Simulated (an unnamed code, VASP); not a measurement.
BP in VASP and in the unnamed code

```
B P
1.0
     0.00851    2.26900    2.26900
     2.27751    0.00000    2.27751
     2.26900    2.26900    0.00851
B P
1 1
Direct
  0.00000 0.00000 0.00000
  0.75000 0.75000 0.75000
```

Change from the starting cell: strain +0.0075 x Voigt [0, 0, 0, 0, 1, 0], atoms carried along.

Alike in both runs: task single point; functional LDA; k mesh 10 × 10 × 10; occupations gaussian, width 0.05 eV; no spin polarisation.

|  | VASP | unnamed code |
| --- | --- | --- |
| version | VASP 6.6.1 | unnamed code |
| potentials or method | VASP PAW LDA potentials, release 64 (B, P), cutoff 520 eV | scalar-relativistic, plane waves, PAW |
| valence electrons in the cell | 8 | 8 |

|  | VASP | unnamed code | unnamed code less VASP |
| --- | --- | --- | --- |
| gap on the k mesh at the Fermi level (eV) | 1.17 | 1.17 | 0.000 |
| least direct gap on the mesh (eV) | 3.29 | 3.29 | -0.002 |
| pressure (GPa) | -5.3 | -5.2 | +0.10 |
| traceless stress, the component that is largest in VASP (GPa) | -1.50 | -1.50 | 0.000 |
| rms of the force components (eV/Å) | 0.029 | 0.029 | +0.0003 |

LDA's correlation is that of Perdew and Zunger in VASP and of Perdew and Wang (1992) in the unnamed code. Atom by atom the forces differ by 0.000 eV/Å (rms over components).

Cost of the runs:

|  | VASP | unnamed code |
| --- | --- | --- |
| wall time | not given | 2.5 s |
| run on | 1 core | 1 thread |
| processor | Intel Xeon 6975P-C (Granite Rapids) | Intel Xeon 6975P-C (Granite Rapids) |
| launch command | `mpirun -np 1 vasp_std > vasp.out` | `dft run input.yaml --threads 1 --pin off --max-ram 2560MiB --backend cpu --events-out ev --progress --plain --runs-dir out` |

Each time is that of a single run on a host shared with other jobs, which can slow it. A time includes anything else that the run computed. The unnamed code was a development build.
